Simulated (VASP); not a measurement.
Write the native input for VASP 6.6.1 that does the following.

* Task: electric field gradients
* Functional: PBE
* Potentials or basis: VASP PAW PBE potentials, release 64 (Na_pv)
* Cutoff: 400 eV
* k mesh: 10 × 10 × 10
* Occupations: fermi-dirac, width 0.03 eV
* Spin: no spin polarisation
* Dipole correction: no
* Further INCAR settings: ALGO = Normal; EDIFF = 1e-08; NBANDS = 14

The structure of Na lies in POSCAR:

```
Na
1.0
    0.0000000000      3.8149177936      3.8149177936
    3.8149177936      0.0000000000      3.8149177936
    3.8149177936      3.8149177936      0.0000000000
Na
2
Direct
    0.0000000000      0.0000000000      0.0000000000
    0.2500000000      0.2500000000      0.2500000000
```

This isn't the form of Na at room conditions, which is bcc.

These files were run (other wordings do the same):

INCAR

```
SYSTEM = Na
PREC = Accurate
ENCUT = 400
EDIFF = 1E-8
ISMEAR = -1
SIGMA = 0.03
LREAL = .FALSE.
LASPH = .TRUE.
NELM = 120
ALGO = Normal
ISIF = 2
LWAVE = .FALSE.
LCHARG = .FALSE.
GGA = PE
LEFG = .TRUE.
NBANDS = 14
GGA_COMPAT = .FALSE.
```

KPOINTS

```
regular mesh
0
G
  10 10 10
  0 0 0
```

Potentials or basis: VASP PAW PBE potentials, release 64 (Na_pv).

Command:

```bash
$ cat potpaw_PBE.64/Na_pv/POTCAR > POTCAR
$ mpirun -np 1 vasp_std > vasp.out
```

It gave:

```json
{
 "Pressure": "-0.2 GPa",
 "Band gap on the k mesh": "zero (bands 7 and 8 overlap by 0.62 eV)",
 "Largest electric field gradient by atom": "under 0.05 V/Å² on every atom"
}
```

Wall time 41 s on 1 thread of Intel(R) Xeon(R) Processor (Emerald Rapids), with other jobs on the host, peak memory 0.2 GiB.
